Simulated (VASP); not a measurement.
Input of a VASP 6.6.1 run:

File INCAR:

```
  ALGO = Normal
  EDIFF = 1E-6
  ENCUT = 520
  GGA = PE
  ISIF = 2
  ISMEAR = 0
  LASPH = T
  LCHARG = F
  LREAL = F
  LWAVE = F
  NBANDS = 35
  NELM = 100
  PREC = Accurate
  SIGMA = 0.02
```

KPOINTS

```
k-points
0
Gamma
  6 6 4
```

POSCAR

```
CdF2
1.0
    2.8503675498      2.8503675498      0.0000000000
   -2.7133306484      2.7133306484      0.0000000000
    0.0000000000      0.0000000000      5.4266612968
Cd F
2 4
Direct
    0.0000000000      0.0000000000      0.0000000000
    0.5000000000      0.5000000000      0.5000000000
    0.0000000000      0.5000000000      0.7488835858
    0.5000000000      0.0000000000      0.7511164142
    0.5000000000      0.0000000000      0.2488835858
    0.0000000000      0.5000000000      0.2511164142
```

Potentials or basis: VASP PAW PBE potentials, release 64 (Cd, F).

The run is started by

```sh
$ cat potpaw_PBE.64/Cd/POTCAR potpaw_PBE.64/F/POTCAR > POTCAR
$ mpirun -np 1 vasp_std > vasp.out
```

Problem. Estimate the largest force.

Solution. 0.020 eV/Å.

Problem. Predict the pressure.

Solution. -1.1 GPa.

Problem. Predict the band gap on the k mesh.

Solution. 2.80 eV.

Stress tensor (GPa, compression positive):
```
-1.93 -0.81  0.00
-0.81 -1.93  0.00
 0.00  0.00  0.59
```

Caveat: the cell differs from its parent crystal (uniaxial strain along a: +4.0 %). A k mesh can miss the band edges.

The PBE single point behind this (6 atoms in its input) took 2 min of wall time on one MPI rank of Intel Xeon Platinum 8259CL (Skylake/Cascade Lake). The host was shared, so the time is rough.
